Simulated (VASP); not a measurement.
# Ta4C5 in VASP: relaxation of the atoms with PBEsol

Aim: the relaxation of the atoms of Ta4C5 with PBEsol.

Everything below comes from runs of VASP 6.6.1. Logs are shortened: lines on timing, memory, paths and dates and some standing lists are left out, and cuts for length are marked.

**1. The cell of the first run**

The cell holds a slab with vacuum, 9 atoms: a = 3.139 Å, b = 3.139 Å, c = 25.659 Å, α = 90.00°, β = 90.00°, γ = 90.00°.

**2. Relaxation of the atoms, PBEsol**

File INCAR:

```
SYSTEM = Ta4C5
  ALGO = Normal
  DIPOL = 0.5 0.5 0.482
  EDIFF = 1E-7
  EDIFFG = -0.03
  ENCUT = 520
  GGA = PS
  GGA_COMPAT = .False.
  IBRION = 2
  IDIPOL = 3
  ISIF = 2
  ISMEAR = 0
  KPAR = 4
  LASPH = .True.
  LCHARG = .False.
  LDIPOL = .True.
  LREAL = .False.
  LWAVE = .False.
  NELM = 120
  NELMDL = -8
  NELMIN = 4
  NSW = 90
  PREC = Accurate
  SIGMA = 0.1
```

File KPOINTS:

```
k-points
0
Gamma
  9 9 1
  0 0 0
```

File POSCAR:

```
Ta4C5
1.0
    3.1393032033      0.0000000000      0.0000000000
    0.0000000000      3.1393032033      0.0000000000
    0.0000000000      0.0000000000     25.6594677497
Ta C
4 5
Selective dynamics
Direct
    0.5000000000      0.5000000000      0.3312617425  F F F
    0.0000000000      0.0000000000      0.4177726010  F F F
    0.5000000000      0.5000000000      0.5016718060  T T T
    0.0000000000      0.0000000000      0.5850288240  T T T
    0.0000000000      0.0000000000      0.3312617425  F F F
    0.5000000000      0.5000000000      0.4177726010  F F F
    0.0000000000      0.0000000000      0.5049817358  T T T
    0.5000000000      0.5000000000      0.5919529002  T T T
    0.0000000000      0.5000000000      0.6589846881  T T T
```

Potentials or basis: VASP PAW PBE potentials, release 64 (Ta_pv, C).

Launch:

```
$ cat potpaw_PBE.64/Ta_pv/POTCAR potpaw_PBE.64/C/POTCAR > POTCAR
$ mpirun -np 4 vasp_std > vasp.out
```

OUTCAR:

```text
SYSTEM = Ta4C5
   EDIFF = 1E-7
   EDIFFG = -0.03
   ENCUT = 520
   GGA = PS
   IBRION = 2
   ISIF = 2
   ISMEAR = 0
   LASPH = .True.
   LREAL = .False.
   NELM = 120
   NELMDL = -8
   NELMIN = 4
   NSW = 90
   PREC = Accurate

 ion  position               nearest neighbor table
   1  0.500  0.500  0.331-   5 2.22   5 2.22   5 2.22   5 2.22   6 2.22   2 3.14   2 3.14   2 3.14
                             2 3.14
   2  0.000  0.000  0.418-   6 2.22   6 2.22   6 2.22   6 2.22   5 2.22   7 2.24   3 3.09   3 3.09
                             3 3.09   3 3.09   1 3.14   1 3.14   1 3.14   1 3.14
   3  0.500  0.500  0.502-   6 2.15   7 2.22   7 2.22   7 2.22   7 2.22   8 2.32   4 3.08   4 3.08
                             4 3.08   4 3.08   2 3.09   2 3.09   2 3.09   2 3.09
   4  0.000  0.000  0.585-   7 2.05   8 2.23   8 2.23   8 2.23   8 2.23   9 2.46   9 2.46   3 3.08
                             3 3.08   3 3.08   3 3.08
   5  0.000  0.000  0.331-   1 2.22   1 2.22   1 2.22   1 2.22   2 2.22
   6  0.500  0.500  0.418-   3 2.15   2 2.22   2 2.22   2 2.22   2 2.22   1 2.22
   7  0.000  0.000  0.505-   4 2.05   3 2.22   3 2.22   3 2.22   3 2.22   2 2.24
   8  0.500  0.500  0.592-   4 2.23   4 2.23   4 2.23   4 2.23   3 2.32
   9  0.000  0.500  0.659-   4 2.46   4 2.46

  LATTYP: Found a simple tetragonal cell.
 ALAT       =     3.1393032033
 C/A-ratio  =     8.1736188218

  Lattice vectors:

 A1 = (   3.1393032033,   0.0000000000,   0.0000000000)
 A2 = (   0.0000000000,   3.1393032033,   0.0000000000)
 A3 = (   0.0000000000,   0.0000000000,  25.6594677497)

Analysis of symmetry for initial positions (statically):
=====================================================================
 Subroutine PRICEL returns:
 Original cell was already a primitive cell.

 Routine SETGRP: Setting up the symmetry group for a
 simple tetragonal supercell.

 Subroutine GETGRP returns: Found  4 space group operations
 (whereof  4 operations were pure point group operations)
 out of a pool of 16 trial point group operations.

The static configuration has the point symmetry C_2v.

Analysis of symmetry for dynamics (positions and initial velocities):
=====================================================================
 Subroutine PRICEL returns:
 Original cell was already a primitive cell.

 Routine SETGRP: Setting up the symmetry group for a
 simple tetragonal supercell.

 Subroutine GETGRP returns: Found  4 space group operations
 (whereof  4 operations were pure point group operations)
 out of a pool of 16 trial point group operations.

The dynamic configuration has the point symmetry C_2v.

Analysis of constrained symmetry for selective dynamics:
=====================================================================
 Subroutine PRICEL returns:
 Original cell was already a primitive cell.

 Routine SETGRP: Setting up the symmetry group for a
 simple tetragonal supercell.

 Subroutine GETGRP returns: Found  4 space group operations
 (whereof  4 operations were pure point group operations)
 out of a pool of 16 trial point group operations.

The constrained configuration has the point symmetry C_2v.

 Subroutine INISYM returns: Found  4 space group operations
 (whereof  4 operations are pure point group operations),
 and found     1 'primitive' translations

----------------------------------------------------------------------------------------

                                     Primitive cell

  volume of cell :     252.8798

  direct lattice vectors                    reciprocal lattice vectors
     3.139303203  0.000000000  0.000000000     0.318542025  0.000000000  0.000000000
     0.000000000  3.139303203  0.000000000     0.000000000  0.318542025  0.000000000
     0.000000000  0.000000000 25.659467750     0.000000000  0.000000000  0.038971970

  length of vectors
     3.139303203  3.139303203 25.659467750     0.318542025  0.318542025  0.038971970

  position of ions in fractional coordinates (direct lattice)
     0.500000000  0.500000000  0.331261742
     0.000000000  0.000000000  0.417772601
     0.500000000  0.500000000  0.501671806
     0.000000000  0.000000000  0.585028824
[... 75 lines left out ...]
   ions per type =               4   5
   NGX,Y,Z   is equivalent  to a cutoff of  12.71, 12.71, 12.44 a.u.
   NGXF,Y,Z  is equivalent  to a cutoff of  25.42, 25.42, 24.88 a.u.
 SYSTEM =  Ta4C5
   PREC   = accura    normal or accurate (medium, high low for compatibility)
   ISTART =      0    job   : 0-new  1-cont  2-samecut
   ICHARG =      2    charge: 1-file 2-atom 10-const
   ISPIN  =      1    spin polarized calculation?
   LNONCOLLINEAR =      F non collinear calculations
   LSORBIT =      F    spin-orbit coupling
   LASPH  =      T    aspherical Exc in radial PAW
   ENCUT  =  520.0 eV  38.22 Ry    6.18 a.u.   5.84  5.84 47.71*2*pi/ulx,y,z
   NELM   =    120;   NELMIN=  4; NELMDL= -8     # of ELM steps
   EDIFF  = 0.1E-06   stopping-criterion for ELM
   LREAL  =      F    real-space projection
   EDIFFG = -.3E-01   stopping-criterion for IOM
   NSW    =     90    number of steps for IOM
   IBRION =      2    ionic relax: 0-MD 1-quasi-New 2-CG
   NFREE  =      1    steps in history (QN), initial steepest desc. (CG)
   ISIF   =      2    stress and relaxation
   ISYM   =      2    0-nonsym 1-usesym 2-fastsym
   POTIM  = 0.5000    time-step for ionic-motion
   TEBEG  =    0.0;   TEEND  =   0.0 temperature during run
   PSTRESS=    0.0 pullay stress
   NELECT =      64.0000    total number of electrons
   NUPDOWN=      -1.0000    fix difference up-down
   EMIN   =  10.00;   EMAX   =-10.00  energy-range for DOS
   EFERMI =   0.00;   METHOD = LEGACY
   ISMEAR =     0;   SIGMA  =   0.10  broadening in eV -4-tet -1-fermi 0-gaus
   EFERMI_NEDOS =   21; number of points for ismear=-14 and -15
   IALGO  =     38    algorithm
   IMIX   =      4    mixing-type and parameters
     AMIX     =   0.40;   BMIX     =  1.00
     AMIX_MAG =   1.60;   BMIX_MAG =  1.00
  volume/ion in A,a.u.               =      28.10       189.61
  Fermi-wavevector in a.u.,A,eV,Ry     =   1.035532  1.956871 14.589882  1.072326
  Thomas-Fermi vector in A             =   2.169879
   LORBIT       =      0    0 simple, 1 ext, 2 COOP (PROOUT), +10 PAW based schemes
   GGA     = PS    functional components
   LHFCALC =     F    Hartree Fock is set to
   AEXX    =    0.0000 exact exchange contribution
   IVDW    =     0    specifies the selected vdW correction
   LEPSILON=     F    determine dielectric tensor
   LRPA    =     F    only Hartree local field effects (RPA)
 conjugate gradient relaxation of ions
 non-spin polarized calculation
 Gauss-broadening in eV      SIGMA  =   0.10
  energy-cutoff  :      520.00
  volume of cell :      252.88
 maximum number of plane-waves:      6870
   NGX = 11   NGY = 11   NGZ = 95

 dipolmoment           0.000000      0.000000     -0.187973 electrons x Angstroem

--------------------------------------- Ionic step        1  -------------------------------------------

 number of electron      63.9999998 magnetization

 Free energy of the ion-electron system (eV)
  ---------------------------------------------------
  ext. energy  EPLUGINS =         0.00000000
  ---------------------------------------------------
  free energy    TOTEN  =       -96.08652795 eV

  energy without entropy =      -96.05452875  energy(sigma->0) =      -96.07052835

------------------------ aborting loop because EDIFF is reached ----------------------------------------

  FORCE on cell =-STRESS in cart. coord.  units (eV):
  Direction    XX          YY          ZZ          XY          YZ          ZX
  --------------------------------------------------------------------------------------
  -------------------------------------------------------------------------------------
  Total       -4.3306284     -2.8369977     -6.0094895      0.0000000      0.0000000      0.0000000
  in kB      -27.4376764    -17.9744410    -38.0744812      0.0000000      0.0000000      0.0000000
  external PRESSURE =     -27.8288662 kB  Pullay stress =       0.0000000 kB
[... 110 lines left out ...]
  FREE ENERGIE OF THE ION-ELECTRON SYSTEM (eV)
  ---------------------------------------------------
  free  energy   TOTEN  =       -97.3648624483 eV

  energy  without entropy=      -97.3452775464  energy(sigma->0) =      -97.35507000

 E-fermi :   0.0056     XC(G=0):  -5.7259

 val. band max:       -0.0063901736   @ k =   0.0000   0.0000   0.0000
 cond. band min:       0.0097581317   @ k =   0.4444   0.3333   0.0000
 fundamental gap:      0.0161483053
 Fermi energy:         0.0055642552

 k-point     1 :       0.0000    0.0000    0.0000
  band No.  band energies     occupation
      1     -35.5389      2.00000
      2     -35.3492      2.00000
      3     -35.1483      2.00000
      4     -35.1272      2.00000
      5     -35.0672      2.00000
      6     -35.0426      2.00000
[... 973 lines left out ...]
     37       2.4494      0.00000
     38       3.3162      0.00000

 [... further k-points ...]

[... ionic steps 4 to 17 ...]

--------------------------------------- Ionic step       18  -------------------------------------------

 number of electron      63.9999998 magnetization

------------------------ aborting loop because EDIFF is reached ----------------------------------------
[... 81 lines left out ...]
--------------------------------------- Ionic step       20  -------------------------------------------

 number of electron      63.9999998 magnetization

 dipolmoment           0.000000      0.000000      0.153765 electrons x Angstroem

 Free energy of the ion-electron system (eV)
  ---------------------------------------------------
  ext. energy  EPLUGINS =         0.00000000
  ---------------------------------------------------
  free energy    TOTEN  =       -97.71677785 eV

  energy without entropy =      -97.69470060  energy(sigma->0) =      -97.70573922

 E-fermi :  -0.0509     XC(G=0):  -5.6801

 val. band max:       -0.0584891420   @ k =   0.4444   0.1111   0.0000
 cond. band min:      -0.0315482240   @ k =  -0.1111   0.3333   0.0000
 fundamental gap:      0.0269409180
 Fermi energy:        -0.0508677228

 k-point     1 :       0.0000    0.0000    0.0000
  band No.  band energies     occupation
      1     -35.5890      2.00000
      2     -35.3725      2.00000
      3     -35.1864      2.00000
      4     -35.1692      2.00000
      5     -35.0969      2.00000
      6     -35.0721      2.00000
[... 973 lines left out ...]
     37       2.4429      0.00000
     38       3.3866      0.00000

 [... further k-points ...]

------------------------ aborting loop because EDIFF is reached ----------------------------------------

 vacuum level on the upper side and lower side of the slab       (xc-potential included)         1.368        -1.395

  FORCE on cell =-STRESS in cart. coord.  units (eV):
  Direction    XX          YY          ZZ          XY          YZ          ZX
  --------------------------------------------------------------------------------------
  -------------------------------------------------------------------------------------
  Total       -4.8662704      4.1872565     -2.5185064      0.0000000      0.0000000      0.0000000
  in kB      -30.8313576     26.5293113    -15.9565674      0.0000000      0.0000000      0.0000000
  external PRESSURE =      -6.7528712 kB  Pullay stress =       0.0000000 kB
[... 24 lines left out ...]
  FREE ENERGIE OF THE ION-ELECTRON SYSTEM (eV)
  ---------------------------------------------------
  free  energy   TOTEN  =       -97.7167778491 eV

  energy  without entropy=      -97.6947005958  energy(sigma->0) =      -97.70573922

 reached required accuracy - stopping structural energy minimisation

 vacuum level on the upper side and lower side of the slab         6.263         3.442
```

Wall time 40 min (4 MPI ranks of Oxide Virtual Turin-like, shared host); peak memory 0.45 GiB.

Results:

```
Free energy               : -97.7168 eV
Energy gained by relaxing : 181.1 meV/atom
Ionic steps               : 20
Band gap on the k mesh    : zero (bands 32 and 33 overlap by 2.66 eV)
```

Step by step:
```
step  energy change (eV)  largest force on free atoms (eV/Å)  pressure (GPa)
   1              0.0000                              3.5794           -2.78
   2             -1.0345                              3.1096           -3.05
   3             -1.2783                              1.7569           -2.15
   4             -1.4509                              2.0635           -1.35
   5             -1.4516                              2.1558           -1.29
   6             -1.5803                              0.8267           -1.58
   7             -1.5840                              0.5887           -1.58
   8             -1.6035                              0.2896           -1.58
   9             -1.6110                              0.2920           -1.59
  10             -1.6180                              0.1951           -1.38
  11             -1.6194                              0.3510           -1.23
  12             -1.6239                              0.1704           -1.15
  13             -1.6253                              0.1676           -1.06
  14             -1.6269                              0.1450           -1.00
  15             -1.6294                              0.0732           -0.83
  16             -1.6295                              0.0846           -0.79
  17             -1.6302                              0.0436           -0.67
  18             -1.6302                              0.0402           -0.68
  19             -1.6302                              0.0457           -0.67
  20             -1.6302                              0.0081           -0.68
```

Final structure:
```yaml
crystal:
  lattice:
    - [3.13930, 0.00000, 0.00000]
    - [0.00000, 3.13930, 0.00000]
    - [0.00000, 0.00000, 25.65947]
  atoms:
    - { symbol: Ta, position: [0.50000, 0.50000, 0.33126] }
    - { symbol: Ta, position: [0.00000, 0.00000, 0.41777] }
    - { symbol: Ta, position: [0.50000, 0.50000, 0.50409] }
    - { symbol: Ta, position: [0.00000, 0.00000, 0.58907] }
    - { symbol: C, position: [0.00000, 0.00000, 0.33126] }
    - { symbol: C, position: [0.50000, 0.50000, 0.41777] }
    - { symbol: C, position: [0.00000, 0.00000, 0.50317] }
    - { symbol: C, position: [0.50000, 0.50000, 0.59591] }
    - { symbol: C, position: [0.00000, 0.50000, 0.63956] }
```

Levels at points of the mesh, in eV from the Fermi level:
```csv
k point,band 29,band 30,band 31,band 32,band 33,band 34,band 35,band 36
"(0.00, 0.00, 0.00)",-1.98,-1.79,-1.42,-1.33,-1.28,-0.18,0.05,0.84
```

Caveat: the PAW data sets were made with another functional, which shifts forces and pressure a little; spin-orbit coupling is left out, which moves the levels of the heavy elements.

The gap in the log of VASP goes by the Fermi energy; the results here count the filled bands.